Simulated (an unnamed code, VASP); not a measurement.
**One calculation of CdTe, two programs**

```
Cd Te
1.0
     0.00000    2.89816    2.89816
     2.89816    0.00000    2.89816
     2.89816    2.89816    0.00000
Cd Te
1 1
Direct
  0.00000 0.00000 0.00000
  0.50000 0.50000 0.50000
```

Alike in both runs: task relaxation of cell and atoms; functional PBE; k mesh 12 × 12 × 12; occupations fermi-dirac, width 0.05 eV; no spin polarisation.

|  | VASP | unnamed code |
| --- | --- | --- |
| version | VASP 6.6.1 | unnamed code |
| potentials or method | VASP PAW PBE potentials, release 64 (Cd, Te) | PAW with the unnamed code's default frozen-core files, scalar-relativistic |
| plane-wave cutoff (eV) | 600 | 420 |
| valence electrons in the cell | 18 | 36 |

|  | VASP | unnamed code | unnamed code less VASP |
| --- | --- | --- | --- |
| relaxed volume (Å³/atom) | 28.80 | 28.71 | -0.096 |
| relaxed cell length with the largest relative difference (Å) | 4.335 | 4.330 | -0.0048 |

VASP's potentials hold 18 valence electrons a cell and the unnamed code's 36, so a difference there can come from the potentials and not from the codes.

Neither program's run includes spin-orbit coupling. Noted on VASP's run: the volume moved by over 15 %.

Run times:

- unnamed code: 16 s of wall time on 1 thread of an Arm Neoverse V1, started by `dft run input.yaml --threads 1 --pin off --max-ram 3584MiB --backend cpu --events-out ev --progress --plain --runs-dir out`.

Each run was timed once on a shared host, so it is rough. The unnamed code's time covers its whole relaxation, of 5 steps. The unnamed code was a development build.
